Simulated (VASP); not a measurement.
# PbO (P4/nmm) in VASP: further runs, part 2 of 2

VASP 6.6.1. Earlier steps stand in the parts before.

## (6) Single point, PBE, non-collinear spin, zero start, spin-orbit coupling

This run uses another cell than the first one, of 19.14 Å³/atom.

INCAR

```
SYSTEM = PbO
  ALGO = Normal
  EDIFF = 1E-6
  ENCUT = 600
  GGA = PE
  GGA_COMPAT = .FALSE.
  ISIF = 2
  ISMEAR = -1
  LASPH = .TRUE.
  LCHARG = .FALSE.
  LORBIT = 11
  LORBMOM = .TRUE.
  LREAL = .FALSE.
  LSORBIT = .TRUE.
  LWAVE = .FALSE.
  MAGMOM = 0 0 0 0 0 0 0 0 0 0 0 0
  NBANDS = 54
  NELM = 200
  PREC = Accurate
  SIGMA = 0.05
```

KPOINTS

```
k-points
0
G
  7 7 6
  0 0 0
```

POSCAR

```
PbO
1.0
    3.9360744706      0.0000000000      0.0000000000
    0.0000000000      3.9360744706      0.0000000000
    0.0000000000      0.0000000000      4.9422889970
Pb O
2 2
Direct
    0.5000000000      0.0000000000      0.7600000000
    0.0000000000      0.5000000000      0.2400000000
    0.5000000000      0.5000000000      0.0000000000
    0.0000000000      0.0000000000      0.0000000000
```

Potentials or basis: VASP PAW PBE potentials, release 64 (Pb_d, O).

On the command line:

```bash
$ cat potpaw_PBE.64/Pb_d/POTCAR potpaw_PBE.64/O/POTCAR > POTCAR
$ mpirun -np 1 vasp_ncl > vasp.out
```

OUTCAR:

```text
SYSTEM = PbO
   EDIFF = 1E-6
   ENCUT = 600
   GGA = PE
   ISIF = 2
   ISMEAR = -1
   LASPH = .TRUE.
   LORBIT = 11
   LREAL = .FALSE.
   LSORBIT = .TRUE.
   NELM = 200
   PREC = Accurate

 ion  position               nearest neighbor table
   1  0.500  0.000  0.760-   3 2.30   4 2.30   3 2.30   4 2.30   2 3.66   2 3.66   2 3.66   2 3.66
                             2 3.79   2 3.79   2 3.79   2 3.79
   2  0.000  0.500  0.240-   3 2.30   4 2.30   4 2.30   3 2.30   1 3.66   1 3.66   1 3.66   1 3.66
                             1 3.79   1 3.79   1 3.79   1 3.79
   3  0.500  0.500  0.000-   1 2.30   2 2.30   1 2.30   2 2.30
   4  0.000  0.000  0.000-   1 2.30   2 2.30   2 2.30   1 2.30

  LATTYP: Found a simple tetragonal cell.
 ALAT       =     3.9360744706
 C/A-ratio  =     1.2556390978

  Lattice vectors:

 A1 = (   3.9360744706,   0.0000000000,   0.0000000000)
 A2 = (   0.0000000000,   3.9360744706,   0.0000000000)
 A3 = (   0.0000000000,   0.0000000000,   4.9422889970)

[... 1679 lines left out ...]

 total charge

# of ion       s       p       d       tot
------------------------------------------
    1        1.367   0.659   9.887  11.914
    2        1.367   0.659   9.887  11.914
    3        1.577   3.404   0.000   4.981
    4        1.577   3.404   0.000   4.981
--------------------------------------------------
tot          5.890   8.126  19.774  33.790

 magnetization (x)

# of ion       s       p       d       tot
------------------------------------------
    1        0.000  -0.000   0.000  -0.000
    2        0.000   0.000   0.000   0.000
    3        0.000  -0.000   0.000  -0.000
    4       -0.000   0.000   0.000   0.000
--------------------------------------------------
tot         -0.000  -0.000   0.000  -0.000

 magnetization (y)

# of ion       s       p       d       tot
------------------------------------------
    1        0.000   0.000   0.000   0.000
    2        0.000   0.000   0.000   0.000
    3       -0.000   0.000   0.000  -0.000
    4       -0.000   0.000   0.000  -0.000
--------------------------------------------------
tot          0.000   0.000   0.000   0.000

 magnetization (z)

# of ion       s       p       d       tot
------------------------------------------
    1        0.000   0.000   0.000   0.000
    2        0.000   0.000   0.000   0.000
    3        0.000   0.000   0.000   0.000
    4        0.000   0.000   0.000   0.000
--------------------------------------------------
tot          0.000   0.000   0.000   0.000
```

OSZICAR:

```text
N       E                     dE             d eps       ncg     rms          rms(c)
DAV:   1     0.578804084421E+03    0.57880E+03   -0.20287E+04  4320   0.198E+03
DAV:   2     0.797419806039E+02   -0.49906E+03   -0.46852E+03  4432   0.552E+02
DAV:   3    -0.185730608514E+02   -0.98315E+02   -0.92470E+02  5256   0.252E+02
DAV:   4    -0.262505263864E+02   -0.76775E+01   -0.75541E+01  5602   0.720E+01
DAV:   5    -0.264603251364E+02   -0.20980E+00   -0.20946E+00  5570   0.132E+01    0.121E+01
DAV:   6    -0.221695185842E+02    0.42908E+01   -0.13392E+01  6558   0.420E+01    0.489E+00
DAV:   7    -0.221172899346E+02    0.52229E-01   -0.25201E+00  5736   0.140E+01    0.251E+00
DAV:   8    -0.221042457283E+02    0.13044E-01   -0.44956E-01  6192   0.487E+00    0.749E-01
DAV:   9    -0.220948555760E+02    0.93902E-02   -0.27759E-02  6720   0.259E+00    0.194E-01
DAV:  10    -0.220961054785E+02   -0.12499E-02   -0.78730E-03  5750   0.760E-01    0.126E-01
DAV:  11    -0.220966655021E+02   -0.56002E-03   -0.84181E-04  6762   0.263E-01    0.704E-02
DAV:  12    -0.220965837966E+02    0.81706E-04   -0.39589E-04  6224   0.283E-01    0.249E-02
DAV:  13    -0.220965856970E+02   -0.19005E-05   -0.76057E-05  5806   0.788E-02    0.192E-02
DAV:  14    -0.220965834949E+02    0.22021E-05   -0.10530E-05  5698   0.250E-02    0.890E-03
DAV:  15    -0.220965819128E+02    0.15821E-05   -0.26141E-06  4492   0.157E-02    0.212E-03
DAV:  16    -0.220965817133E+02    0.19945E-06   -0.65422E-07  3268   0.670E-03
   1 F= -.22096582E+02 E0= -.22096582E+02  d E =-.100507E-06  mag=     0.0000     0.0000    -0.0000
```

stdout:

```text
POSCAR found type information on POSCAR PbO
 POSCAR found :  2 types and       4 ions
 scaLAPACK will be used
 LDA part: xc-table for (Slater+PW92), standard interpolation
 POSCAR, INCAR and KPOINTS ok, starting setup
 FFT: planning ... GRIDC
 FFT: planning ... GRID_SOFT
 FFT: planning ... GRID
 WAVECAR not read
 entering main loop
```

Wall time 10 min (1 thread of Oxide Virtual Turin-like, shared host); peak memory 0.5 GiB.

What came out:

```
Free energy                                           : -22.0966 eV
Pressure                                              : 6.8 GPa
Largest force                                         : 0.615 eV/Å
Net moment                                            : 0.00 μB per cell
Valence electrons inside the program's atomic spheres : Pb 11.91; O 4.98
```

Forces in eV/Å, atoms in the order of the input:
```
Pb   0.000  0.000 -0.615
Pb   0.000  0.000  0.615
O    0.000  0.000  0.000
O    0.000  0.000  0.000
```

Moments on the atoms (μB; x, y, z):
```
Pb  0.00 0.00 0.00
Pb  0.00 0.00 0.00
O   0.00 0.00 0.00
O   0.00 0.00 0.00
```

Caveat: the cell stands under pressure.

## (7) Summary

```tsv
level	potentials or basis	spin	cell	k mesh	cutoff (eV)	smearing	grid for exact exchange (PRECFOCK)	share of exact exchange	screening parameter	gap on the mesh (eV)	pressure (GPa)	moment (μB)	largest force (eV/Å)
HSE06	VASP PAW PBE potentials, release 64 (Pb_d, O)	off	a = 3.990, b = 3.990, c = 5.010 Å, 4 atoms	5 × 5 × 4	520	gaussian 0.05 eV	Normal	0.25	0.2079 1/Å	2.26	-0.7	-	0.59
BLYP	VASP PAW PBE potentials, release 64 (Pb_d, O_h)	off	a = 4.016, b = 4.016, c = 5.043 Å, 4 atoms	7 × 7 × 6	1340	fermi-dirac 0.05 eV	-	-	-	1.54	5.1	-	0.05
PBEsol	VASP PAW PBE potentials, release 64 (Pb_d, O)	non-collinear, zero start, SOC	a = 3.990, b = 3.990, c = 5.010 Å, 4 atoms	7 × 7 × 6	600	fermi-dirac 0.05 eV	-	-	-	-	-1.0	0.00	0.26
r2SCAN50	VASP PAW PBE potentials, release 64 (Pb_d, O)	off	a = 3.990, b = 3.990, c = 5.010 Å, 4 atoms	4 × 4 × 3	580	fermi-dirac 0.05 eV	Normal	0.5	-	4.08	-4.8	-	1.15
PBE	VASP PAW PBE potentials, release 64 (Pb_d, O)	non-collinear, zero start, SOC	a = 3.936, b = 3.936, c = 4.942 Å, 4 atoms	7 × 7 × 6	600	fermi-dirac 0.05 eV	-	-	-	-	6.8	0.00	0.61
```

Alike in all rows: task single point.

Caveats: the PAW data sets were made with another functional, which shifts forces and pressure a little (at least some runs); spin-orbit coupling is left out, which moves the levels of the heavy elements (at least some runs); the cell stands under pressure (at least some runs); the cell stands under tension (at least some runs).

Total energies depend on the potentials used, so only differences within one code and one set of settings carry meaning.
